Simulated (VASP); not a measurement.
Here is a VASP 6.6.1 calculation.

The input INCAR:

```
  AGGAC = 1.0
  AGGAX = 1.0
  ALDAC = 0.0
  ALDAX = 1.0
  ALGO = Normal
  EDIFF = 1E-6
  EDIFFG = -0.01
  ENCUT = 600
  GGA = B5
  IBRION = 2
  ISIF = 3
  ISMEAR = -1
  LASPH = T
  LCHARG = F
  LREAL = F
  LWAVE = F
  NELM = 100
  NSW = 60
  PREC = Accurate
  SIGMA = 0.05
```

The input KPOINTS:

```
k-points
0
Gamma
  6 6 6
```

File POSCAR:

```
In2O3
1.0
    2.7435000000      1.5839604635      4.8366666667
   -2.7435000000      1.5839604635      4.8366666667
    0.0000000000     -3.1679209270      4.8366666667
In O
4 6
Direct
    0.8573100000      0.8573100000      0.8573100000
    0.6426900000      0.6426900000      0.6426900000
    0.1426900000      0.1426900000      0.1426900000
    0.3573100000      0.3573100000      0.3573100000
    0.0480000000      0.7500000000      0.4520000000
    0.7500000000      0.4520000000      0.0480000000
    0.4520000000      0.0480000000      0.7500000000
    0.9520000000      0.2500000000      0.5480000000
    0.2500000000      0.5480000000      0.9520000000
    0.5480000000      0.9520000000      0.2500000000
```

Potentials or basis: VASP PAW PBE potentials, release 64 (In_d, O).

Launch:

```console
$ cat potpaw_PBE.64/In_d/POTCAR potpaw_PBE.64/O/POTCAR > POTCAR
$ mpirun -np 1 vasp_std > vasp.out
```

(1) Predict the band gap on the k mesh.

(2) Estimate the relaxed volume.

Answers

(1) 0.81 eV (least direct gap 0.90 eV).

(2) 13.73 Å³/atom.

Caveat: the PAW data sets were made with another functional, which shifts forces and pressure a little; spin-orbit coupling is left out, which moves the levels of the heavy elements.

The BLYP cell relaxation behind this (10 atoms in its input) took 16 min of wall time on one MPI rank of Intel Xeon 6975P-C (Granite Rapids). The host was shared with other jobs.
